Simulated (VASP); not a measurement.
# NiO (Fm-3m) in VASP: further runs

NiO is run at these levels: PBEsol, PBE; tasks: single point, relaxation of cell and atoms.

All numbers are computed with VASP 6.6.1; they aren't measurements. Logs are shortened: lines on timing, memory, paths and dates and some standing lists are left out, and cuts for length are marked.

**Measured values to compare with.**

“Local correlations, non-local screening, multiplets, and band formation in NiO”, 2012, arxiv:1210.6675 quotes, for a bulk crystal of NiO: band gap 4.3 eV.

How close the calculation comes is told below.

### 1 The cell of the first run

It takes space group Fm-3m (No. 225, cubic). Conventional cell: a = 4.105 Å, b = 4.105 Å, c = 4.105 Å, α = 90.00°, β = 90.00°, γ = 90.00°. Within 2.7 Å of Ni (site symmetry m-3m) lie 6 O at 2.05 Å. Within 2.7 Å of O (site symmetry m-3m) lie 6 Ni at 2.05 Å.

### 2 Single point, PBEsol, collinear spin, ferromagnetic start

INCAR

```
PREC = Accurate
ENCUT = 600
EDIFF = 1E-6
ISMEAR = 1
SIGMA = 0.1
LREAL = F
LASPH = T
NELM = 200
ALGO = Normal
ISIF = 2
LWAVE = F
LCHARG = T
ISPIN = 2
MAGMOM = 1.5 0
LORBIT = 11
LMAXMIX = 4
GGA = PS
LELF = T
LVHAR = T
NBANDS = 19
GGA_COMPAT = F
```

KPOINTS

```
Automatic mesh
0
Gamma
  8 8 8
```

POSCAR

```
NiO
1.0
    0.0000000000      2.0525165601      2.0525165601
    2.0525165601      0.0000000000      2.0525165601
    2.0525165601      2.0525165601      0.0000000000
Ni O
1 1
Direct
    0.0000000000      0.0000000000      0.0000000000
    0.5000000000      0.5000000000      0.5000000000
```

Potentials or basis: VASP PAW PBE potentials, release 64 (Ni, O).

On the command line:

```
cat potpaw_PBE.64/Ni/POTCAR potpaw_PBE.64/O/POTCAR > POTCAR
mpirun -np 1 vasp_std > vasp.out
```

OUTCAR:

```text
PREC = Accurate
   ENCUT = 600
   EDIFF = 1E-6
   ISMEAR = 1
   LREAL = F
   LASPH = T
   NELM = 200
   ISIF = 2
   ISPIN = 2
   LORBIT = 11
   GGA = PS

 ion  position               nearest neighbor table
   1  0.000  0.000  0.000-   2 2.05   2 2.05   2 2.05   2 2.05   2 2.05   2 2.05
   2  0.500  0.500  0.500-   1 2.05   1 2.05   1 2.05   1 2.05   1 2.05   1 2.05

  LATTYP: Found a face centered cubic cell.
 ALAT       =     4.1050331202

  Lattice vectors:

 A1 = (   0.0000000000,   2.0525165601,   2.0525165601)
 A2 = (   2.0525165601,   0.0000000000,   2.0525165601)
 A3 = (   2.0525165601,   2.0525165601,   0.0000000000)

Analysis of symmetry for initial positions (statically):
=====================================================================
 Subroutine PRICEL returns:
 Original cell was already a primitive cell.

 Routine SETGRP: Setting up the symmetry group for a
 face centered cubic supercell.

 Subroutine GETGRP returns: Found 48 space group operations
 (whereof 48 operations were pure point group operations)
 out of a pool of 48 trial point group operations.

The static configuration has the point symmetry O_h .

Analysis of symmetry for dynamics (positions and initial velocities):
=====================================================================
 Subroutine PRICEL returns:
 Original cell was already a primitive cell.

 Routine SETGRP: Setting up the symmetry group for a
 face centered cubic supercell.

 Subroutine GETGRP returns: Found 48 space group operations
 (whereof 48 operations were pure point group operations)
 out of a pool of 48 trial point group operations.

The dynamic configuration has the point symmetry O_h .

Analysis of structural, dynamic, and magnetic symmetry:
=====================================================================
 Subroutine PRICEL returns:
 Original cell was already a primitive cell.

 Routine SETGRP: Setting up the symmetry group for a
 face centered cubic supercell.

 Subroutine GETGRP returns: Found 48 space group operations
 (whereof 48 operations were pure point group operations)
 out of a pool of 48 trial point group operations.

The overall configuration has the point symmetry O_h .

 Subroutine INISYM returns: Found 48 space group operations
 (whereof 48 operations are pure point group operations),
 and found     1 'primitive' translations

----------------------------------------------------------------------------------------

                                     Primitive cell

  volume of cell :      17.2938

  direct lattice vectors                    reciprocal lattice vectors
     0.000000000  2.052516560  2.052516560    -0.243603394  0.243603394  0.243603394
     2.052516560  0.000000000  2.052516560     0.243603394 -0.243603394  0.243603394
     2.052516560  2.052516560  0.000000000     0.243603394  0.243603394 -0.243603394

  length of vectors
     2.902696756  2.902696756  2.902696756     0.421933455  0.421933455  0.421933455

  position of ions in fractional coordinates (direct lattice)
     0.000000000  0.000000000  0.000000000
     0.500000000  0.500000000  0.500000000

  ion indices of the primitive-cell ions
   primitive index   ion index
                 1           1
                 2           2

----------------------------------------------------------------------------------------

 KPOINTS: Automatic mesh

Automatic generation of k-mesh.
 Grid dimensions read from file:
 generate k-points for:    8    8    8

 Generating k-lattice:

  Cartesian coordinates                     Fractional coordinates (reciprocal lattice)
    -0.030450424  0.030450424  0.030450424     0.125000000  0.000000000  0.000000000
     0.030450424 -0.030450424  0.030450424     0.000000000  0.125000000  0.000000000
     0.030450424  0.030450424 -0.030450424     0.000000000  0.000000000  0.125000000

  Length of vectors
     0.052741682  0.052741682  0.052741682

  Shift w.r.t. Gamma in fractional coordinates (k-lattice)
     0.000000000  0.000000000  0.000000000

 Subroutine IBZKPT returns following result:
 ===========================================

 Found     29 irreducible k-points:

 Following reciprocal coordinates:
            Coordinates               Weight
  0.000000  0.000000  0.000000      1.000000
  0.125000  0.000000  0.000000      8.000000
  0.250000  0.000000  0.000000      8.000000
  0.375000  0.000000  0.000000      8.000000
  0.500000  0.000000  0.000000      4.000000
  0.125000  0.125000  0.000000      6.000000
[... 16 lines left out ...]
  0.500000  0.250000  0.125000     48.000000
 -0.375000  0.250000  0.125000     24.000000
 [... further k-points ...]
   k-points           NKPTS =     29   k-points in BZ     NKDIM =     29   number of bands    NBANDS=     19
   number of dos      NEDOS =    301   number of ions     NIONS =      2
   total plane-waves  NPLWV =  13824
   dimension x,y,z NGX =    24 NGY =   24 NGZ =   24
   dimension x,y,z NGXF=    48 NGYF=   48 NGZF=   48
   ions per type =               1   1
   NGX,Y,Z   is equivalent  to a cutoff of  13.75, 13.75, 13.75 a.u.
   NGXF,Y,Z  is equivalent  to a cutoff of  27.49, 27.49, 27.49 a.u.
 SYSTEM =  unknown system
   PREC   = accura    normal or accurate (medium, high low for compatibility)
   ISTART =      0    job   : 0-new  1-cont  2-samecut
   ICHARG =      2    charge: 1-file 2-atom 10-const
   ISPIN  =      2    spin polarized calculation?
   LNONCOLLINEAR =      F non collinear calculations
   LSORBIT =      F    spin-orbit coupling
   LASPH  =      T    aspherical Exc in radial PAW
   ENCUT  =  600.0 eV  44.10 Ry    6.64 a.u.   5.80  5.80  5.80*2*pi/ulx,y,z
   NELM   =    200;   NELMIN=  2; NELMDL= -5     # of ELM steps
   EDIFF  = 0.1E-05   stopping-criterion for ELM
   LREAL  =      F    real-space projection
   EDIFFG = 0.1E-04   stopping-criterion for IOM
   NSW    =      0    number of steps for IOM
   IBRION =     -1    ionic relax: 0-MD 1-quasi-New 2-CG
   NFREE  =      0    steps in history (QN), initial steepest desc. (CG)
   ISIF   =      2    stress and relaxation
   ISYM   =      2    0-nonsym 1-usesym 2-fastsym
   POTIM  = 0.5000    time-step for ionic-motion
   TEBEG  =    0.0;   TEEND  =   0.0 temperature during run
   PSTRESS=    0.0 pullay stress
   NELECT =      16.0000    total number of electrons
   NUPDOWN=      -1.0000    fix difference up-down
   EMIN   =  10.00;   EMAX   =-10.00  energy-range for DOS
   EFERMI =   0.00;   METHOD = LEGACY
   ISMEAR =     1;   SIGMA  =   0.10  broadening in eV -4-tet -1-fermi 0-gaus
   EFERMI_NEDOS =   21; number of points for ismear=-14 and -15
   IALGO  =     38    algorithm
   IMIX   =      4    mixing-type and parameters
     AMIX     =   0.40;   BMIX     =  1.00
     AMIX_MAG =   1.60;   BMIX_MAG =  1.00
  volume/ion in A,a.u.               =       8.65        58.35
  Fermi-wavevector in a.u.,A,eV,Ry     =   1.595211  3.014512 34.622723  2.544698
  Thomas-Fermi vector in A             =   2.693165
   LORBIT       =     11    0 simple, 1 ext, 2 COOP (PROOUT), +10 PAW based schemes
   GGA     = PS    functional components
   LHFCALC =     F    Hartree Fock is set to
   AEXX    =    0.0000 exact exchange contribution
   IVDW    =     0    specifies the selected vdW correction
   LEPSILON=     F    determine dielectric tensor
   LRPA    =     F    only Hartree local field effects (RPA)
 spin polarized calculation
 Methfessel and Paxton  Order N= 1 SIGMA  =   0.10
  energy-cutoff  :      600.00
  volume of cell :       17.29
 maximum number of plane-waves:       589
   NGX = 11   NGY = 11   NGZ = 11

 number of electron      15.9999989 magnetization       1.0037426

 Free energy of the ion-electron system (eV)
  ---------------------------------------------------
  ext. energy  EPLUGINS =         0.00000000
  ---------------------------------------------------
  free energy    TOTEN  =       -12.40535870 eV

  energy without entropy =      -12.40562914  energy(sigma->0) =      -12.40544885

 E-fermi :   8.5516     XC(G=0): -13.2504

 val. band max:        8.4953886790   @ k =  -0.2500   0.3750   0.1250
 cond. band min:       8.5536682574   @ k =  -0.3750   0.3750   0.1250
 fundamental gap:      0.0582795784
 Fermi energy:         8.5516474996

 spin component 1

 k-point     1 :       0.0000    0.0000    0.0000
  band No.  band energies     occupation
      1     -12.4203      1.00000
      2       5.1529      1.00000
      3       5.1529      1.00000
      4       5.1529      1.00000
      5       6.0125      1.00000
      6       6.0125      1.00000
[... 11 lines left out ...]
     18      35.0790      0.00000
     19      35.0790      0.00000

 k-point     2 :       0.1250    0.0000    0.0000
  band No.  band energies     occupation
      1     -12.2275      1.00000
      2       3.8800      1.00000
      3       4.2668      1.00000
      4       4.2668      1.00000
      5       6.2284      1.00000
      6       6.2284      1.00000
[... 476 lines left out ...]
 k-point    24 :      -0.3750    0.2500    0.1250
  band No.  band energies     occupation
      1     -10.7873      1.00000
      2       0.4688      1.00000
      3       2.1481      1.00000
      4       2.5423      1.00000
      5       6.7379      1.00000
      6       6.9674      1.00000
[... 11 lines left out ...]
     18      39.8575      0.00000
     19      40.6271      0.00000

 [... further k-points ...]

 spin component 2

 k-point     1 :       0.0000    0.0000    0.0000
  band No.  band energies     occupation
      1     -12.1935      1.00000
      2       5.4200      1.00000
      3       5.4200      1.00000
      4       5.4200      1.00000
      5       6.6478      1.00000
      6       6.6478      1.00000
[... 11 lines left out ...]
     18      35.4247      0.00000
     19      35.4248      0.00000

 k-point     2 :       0.1250    0.0000    0.0000
  band No.  band energies     occupation
      1     -11.9983      1.00000
      2       4.1501      1.00000
      3       4.7557      1.00000
      4       4.7558      1.00000
      5       6.8230      1.00000
      6       6.8230      1.00000
[... 476 lines left out ...]
 k-point    24 :      -0.3750    0.2500    0.1250
  band No.  band energies     occupation
      1     -10.5282      1.00000
      2       0.6843      1.00000
      3       2.5247      1.00000
      4       3.0587      1.00000
      5       7.4220      1.00000
      6       7.5434      1.00000
[... 11 lines left out ...]
     18      40.1084      0.00000
     19      40.8848      0.00000

 [... further k-points ...]
[... 5 lines left out ...]
  --------------------------------------------------------------------------------------
  -------------------------------------------------------------------------------------
  Total       -0.0016574     -0.0016574     -0.0016574      0.0000000      0.0000000      0.0000000
  in kB       -0.1535533     -0.1535533     -0.1535533      0.0000000      0.0000000      0.0000000
  external PRESSURE =      -0.1535533 kB  Pullay stress =       0.0000000 kB

 VOLUME and BASIS-vectors are now :
 -----------------------------------------------------------------------------
  energy-cutoff  :      600.00
  volume of cell :       17.29
      direct lattice vectors                 reciprocal lattice vectors
     0.000000000  2.052516560  2.052516560    -0.243603394  0.243603394  0.243603394
     2.052516560  0.000000000  2.052516560     0.243603394 -0.243603394  0.243603394
     2.052516560  2.052516560  0.000000000     0.243603394  0.243603394 -0.243603394

 POSITION                                       TOTAL-FORCE (eV/Angst)
 -----------------------------------------------------------------------------------
      0.00000      0.00000      0.00000         0.000000      0.000000     -0.000000
      2.05252      2.05252      2.05252         0.000000     -0.000000      0.000000
 -----------------------------------------------------------------------------------
    total drift:                                0.000000     -0.000000     -0.000000

  FREE ENERGIE OF THE ION-ELECTRON SYSTEM (eV)
  ---------------------------------------------------
  free  energy   TOTEN  =       -12.4053587006 eV

  energy  without entropy=      -12.4056291438  energy(sigma->0) =      -12.40544885

 total charge

# of ion       s       p       d       tot
------------------------------------------
    1        0.350   0.443   8.352   9.144
    2        1.557   3.390   0.000   4.947
--------------------------------------------------
tot          1.907   3.833   8.352  14.091

 magnetization (x)

# of ion       s       p       d       tot
------------------------------------------
    1        0.009   0.012   0.825   0.846
    2        0.020   0.114   0.000   0.134
--------------------------------------------------
tot          0.030   0.125   0.825   0.979
```

Run time: 42 s. Hardware: 1 thread of Intel Xeon 8481C, shared host; peak memory 0.16 GiB.

What came out:

| Item | Value |
| --- | --- |
| Free energy | -12.4054 eV |
| Pressure | 0.0 GPa |
| Net moment | 1.00 μB per cell |
| Site moments | Ni +0.85; O +0.13 μB |
| Valence electrons inside the program's atomic spheres | Ni 9.14; O 4.95 |

Caveat: the PAW data sets were made with another functional, which shifts forces and pressure a little; a cell with one magnetic atom can't hold antiferromagnetic order, which such compounds often take; semilocal functionals often make such compounds metallic where correlation or magnetic order opens a gap, which also shifts bond lengths.

### 3 Relaxation of cell and atoms, PBE, collinear spin, ferromagnetic start

This run uses another cell than the first one, of 9.08 Å³/atom.

INCAR

```
SYSTEM = NiO
PREC = Accurate ; ENCUT = 600
EDIFF = 1E-7 ; ISMEAR = 1
SIGMA = 0.1 ; LREAL = .False.
LASPH = .True. ; NELM = 200
ALGO = Normal ; ISIF = 3
LWAVE = .False. ; LCHARG = .False.
ISPIN = 2 ; MAGMOM = 1.5 0
LORBIT = 11 ; LMAXMIX = 4
GGA = PE ; IBRION = 2
NSW = 80 ; EDIFFG = -0.01
GGA_COMPAT = .False. ; NELMIN = 4
```

KPOINTS

```
regular mesh
0
Gamma
  8 8 8
  0 0 0
```

POSCAR

```
NiO
1.0
    0.0000000000      2.0859000000      2.0859000000
    2.0859000000      0.0000000000      2.0859000000
    2.0859000000      2.0859000000      0.0000000000
Ni O
1 1
Direct
    0.0000000000      0.0000000000      0.0000000000
    0.5000000000      0.5000000000      0.5000000000
```

Potentials or basis: VASP PAW PBE potentials, release 64 (Ni, O).

On the command line:

```
cat potpaw_PBE.64/Ni/POTCAR potpaw_PBE.64/O/POTCAR > POTCAR
mpirun -np 1 vasp_std > vasp.out
```

It took 50 s on 1 thread of Intel Xeon (Emerald Rapids), shared host; peak memory 0.16 GiB.

Results (log left out):

```yaml
Free_energy: -11.4821 eV
Relaxed_volume: 9.38 Å³/atom
Relaxed_cell: a = 2.982 Å, b = 2.982 Å, c = 2.982 Å, α = 60.00°, β = 60.00°, γ = 60.00°
Space_group_after_relaxing_to_0.1_Å: Fm-3m (No. 225)
Energy_gained_by_relaxing: 5.9 meV/atom
Ionic_steps: 3
Pressure_after_relaxing: 0.0 GPa
Net_moment: 1.85 μB per cell
Site_moments: Ni +1.51; O +0.29 μB
Valence_electrons_inside_the_program's_atomic_spheres: Ni 8.93; O 4.97
```

The path:
```csv
step,energy change (eV),largest force (eV/Å),pressure (GPa),volume (Å³)
1,0.0000,0.0000,6.46,18.15
2,-0.0076,0.0000,-3.46,19.13
3,-0.0118,0.0000,0.02,18.75
```

Final structure:
```
Ni O
1.0
     0.00000    2.10876    2.10876
     2.10876    0.00000    2.10876
     2.10876    2.10876    0.00000
Ni O
1 1
Direct
  0.00000 0.00000 0.00000
  0.50000 0.50000 0.50000
```

Levels at points of the mesh, in eV from the Fermi level:
Spin up:
| k point | band 5 | band 6 | band 7 | band 8 | band 9 | band 10 | band 11 | band 12 | band 13 |
| --- | --- | --- | --- | --- | --- | --- | --- | --- | --- |
| (0.00, 0.00, 0.00) | -2.89 | -2.89 | -2.67 | -2.67 | -2.67 | 1.35 | 17.74 | 18.67 | 18.67 |
| (0.50, 0.00, 0.00) | -2.03 | -2.03 | -1.50 | 0.15 | 0.15 | 5.51 | 9.65 | 13.78 | 13.78 |
| (0.50, 0.50, 0.00) | -3.48 | -2.90 | -2.40 | -1.73 | -1.73 | 5.90 | 10.36 | 12.06 | 16.23 |
Spin down:
| k point | band 4 | band 5 | band 6 | band 7 | band 8 | band 9 | band 10 | band 11 |
| --- | --- | --- | --- | --- | --- | --- | --- | --- |
| (0.00, 0.00, 0.00) | -2.34 | -1.82 | -1.82 | -1.82 | -0.55 | -0.55 | 1.71 | 17.67 |
| (0.50, 0.00, 0.00) | -4.59 | -0.97 | -0.97 | -0.61 | 2.17 | 2.17 | 5.68 | 10.21 |
| (0.50, 0.50, 0.00) | -3.65 | -2.74 | -0.80 | -0.80 | -0.14 | 0.34 | 6.37 | 10.73 |

Caveat: a cell with one magnetic atom can't hold antiferromagnetic order, which such compounds often take; semilocal functionals often make such compounds metallic where correlation or magnetic order opens a gap, which also shifts bond lengths. Zero-point motion and thermal expansion aren't in these numbers.

### 4 Comparison with measurements

Step 2. Measured gap of NiO: 4.3 eV (quoted in “Local correlations, non-local screening, multiplets, and band formation in NiO”, 2012, arxiv:1210.6675). This calculation gives 0.00 eV (-4.30 eV). So large a miss can be the level of theory's own, or it may mean another phase, state or a wrong row. The value is that of PBEsol on a finite k mesh, which can miss the band edges, without temperature or zero-point motion. Semilocal functionals fall short of measured gaps as a rule. The run's magnetic order (collinear spin, ferromagnetic start) needn't be the measured crystal's.
